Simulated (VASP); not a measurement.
Set up this calculation in VASP 6.6.1, as the native input.

- Task: single point
- Functional: PBE
- Dispersion: D3(BJ)
- Potentials or basis: VASP PAW PBE potentials, release 64 (C, O, H)
- Cutoff: 520 eV
- k mesh: 1 × 1 × 1
- Occupations: fermi-dirac, width 0.05 eV
- Spin: no spin polarisation
- Dipole correction: no
- Further INCAR settings: LREAL = Auto; ALGO = Normal; EDIFF = 1e-06; NBANDS = 64

The structure of H6C2O lies in POSCAR:

```
H6C2O
1.0
    7.5290720000      0.0000000000      0.0000000000
    0.0000000000      7.5290720000      0.0000000000
    0.0000000000      0.0000000000      7.5290720000
C O H
8 4 24
Direct
    0.3611467655      0.0026032425      0.0897587379
    0.1986699025      0.1276385722      0.0413729607
    0.8567988193      0.0824138752      0.6036334890
    0.6697505350      0.1358201914      0.6768696062
    0.1373077585      0.6404773390      0.6073656886
    0.3024277096      0.5458175988      0.5368656323
    0.9299818092      0.5783581297      0.0642974327
    0.7525761475      0.5535741988      0.1306668338
    0.0402572854      0.0667280111      0.1418767147
    0.6802963234      0.2328839464      0.8456287840
    0.2663010793      0.4921456456      0.3539480032
    0.7197035704      0.3602967271      0.1698084439
   -0.0598612950      0.1561015753      0.1514662099
    0.2443594642      0.2733670232      0.0962801259
    0.1578282157      0.1087119369     -0.0938761112
    0.4129459779     -0.0097621593     -0.0459286350
    0.4459646554      0.0732626810      0.1957346138
    0.3170510257     -0.1327388023      0.1172787297
    0.8118397593      0.2651189947      0.8567988193
    0.6207803565      0.2239054162      0.5733110269
    0.5733774362      0.0223533524      0.7314712889
    0.9686718363      0.0581479364      0.6899655097
    0.8306468579     -0.0620793638      0.5466012279
    0.8947583447      0.1881506778      0.5059720507
    0.3640289268      0.4233855115      0.3090155068
    0.4253246615      0.6307948709      0.5261471799
    0.3043668596      0.4233987934      0.6073789705
    0.1328583390      0.7017332282      0.7612093496
    0.1090971105      0.7560028646      0.5173280319
    0.0223135069      0.5603080964      0.5970855372
    0.6540912346      0.2940468626      0.0636333402
    0.7311259608      0.6343676883      0.2469494248
    0.6433727822      0.5950534143      0.0516398302
    0.9832553069      0.7107516039      0.0382915717
    1.0074415546      0.4811615562      0.1393398815
    0.9243901506      0.5425901094     -0.0703141104
```

These files were run (other wordings do the same):

INCAR

```
  PREC = Accurate
  ENCUT = 520
  EDIFF = 1E-6
  ISMEAR = -1
  SIGMA = 0.05
  LREAL = Auto
  LASPH = T
  NELM = 120
  ALGO = Normal
  ISIF = 2
  LWAVE = F
  LCHARG = F
  GGA = PE
  IVDW = 12
  NBANDS = 64
  GGA_COMPAT = F
```

KPOINTS

```
Automatic mesh
0
Gamma
  1 1 1
```

Potentials or basis: VASP PAW PBE potentials, release 64 (C, O, H).

The run is started by

```sh
$ cat potpaw_PBE.64/C/POTCAR potpaw_PBE.64/O/POTCAR potpaw_PBE.64/H/POTCAR > POTCAR
$ mpirun -np 1 vasp_gam > vasp.out
```

Results of the run:

```yaml
Pressure: -2.3 GPa
Largest_force: 3.790 eV/Å
Band_gap_on_the_k_mesh: 4.48 eV
Dispersion_energy_per_atom: -0.033 eV
```

Caveat: the k points lie up to 0.83 Å⁻¹ apart; the atoms stand as in a frame of molecular dynamics.

It took 120 s on 1 thread of Intel Xeon 8481C, with other jobs on the host, peak memory 0.38 GiB.
